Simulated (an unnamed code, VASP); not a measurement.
One calculation of Ba3C, two programs

INCAR

```
ALGO = Fast
EDIFF = 1E-6
EDIFFG = -0.01
ENCUT = 600
GGA = PE
IBRION = 2
ISIF = 3
ISMEAR = 0
LASPH = True
LCHARG = False
LREAL = False
LWAVE = False
NELM = 60
NSW = 100
PREC = Accurate
SIGMA = 0.1
```

KPOINTS

```
k-points
0
Gamma
  10 10 10
```

Contents of POSCAR:

```
Ba3C
1.0
    5.0722588159      0.0000000000      0.0000000000
    0.0000000000      5.0722588159      0.0000000000
    0.0000000000      0.0000000000      5.0722588159
Ba C
3 1
Direct
    0.0000000000      0.5000000000      0.5000000000
    0.5000000000      0.0000000000      0.5000000000
    0.5000000000      0.5000000000      0.0000000000
    0.0000000000      0.0000000000      0.0000000000
```

Input for the unnamed code:

```yaml
crystal:
  lattice:
    - [5.0722588159, 0.0, 0.0]
    - [0.0, 5.0722588159, 0.0]
    - [0.0, 0.0, 5.0722588159]
  atoms:
    - { symbol: Ba, position: [0.0, 0.5, 0.5] }
    - { symbol: Ba, position: [0.5, 0.0, 0.5] }
    - { symbol: Ba, position: [0.5, 0.5, 0.0] }
    - { symbol: C, position: [0.0, 0.0, 0.0] }
basis:
  ecutwfc: 420
kpoints:
  mp_grid: { grid: [10, 10, 10] }
hamiltonian:
  xc: pbe
scf:
  occupations: { method: gaussian, width: 0.1 }
output:
  forces: true
  stress: true
  eigenvalues: true
  write_density: true
  write_potential: true
  elf: true
  volumetric_format: npy
relax:
  adjacent_minimum: "off"
  f_tol: 0.01
  max_steps: 80
  cell: { stress_tol: 0.05 }
```

Alike in both runs: task relaxation of cell and atoms; functional PBE; k mesh 10 × 10 × 10; occupations gaussian, width 0.1 eV; no spin polarisation.

```csv
,VASP,unnamed code
version,VASP 6.6.1,unnamed code
potentials or method,"VASP PAW PBE potentials, release 64 (Ba_sv, C)","scalar-relativistic, plane waves, PAW"
plane-wave cutoff (eV),600,420
valence electrons in the cell,34,34
```

```csv
,VASP,unnamed code,unnamed code less VASP
"gap on the k mesh at the Fermi level, each at its own relaxed structure (eV)",none,none,-
relaxed volume (Å³/atom),34.00,32.62,-1.380
relaxed length of the cell vector where the two differ most in proportion (Å),5.143,5.072,-0.0706
```

A gap of «none» marks a metal or a gap that the smearing closes.

Neither program's run includes spin-orbit coupling.

Time and hardware:

|  | unnamed code | VASP |
| --- | --- | --- |
| wall time | 25 s | not given |
| run on | 1 thread | 1 core |
| processor | Arm Neoverse V1 | virtual AMD Turin |
| launch command | `dft run input.yaml --threads 1 --pin off --max-ram 2560MiB --backend cpu --events-out ev --progress --plain --runs-dir out` | `mpirun -np 1 vasp_std > vasp.out` |

Each time is that of a single run on a host shared with other jobs, which can slow it. The unnamed code's time covers its whole relaxation, of 2 steps. The unnamed code was a development build. These times show the scale of the cost.
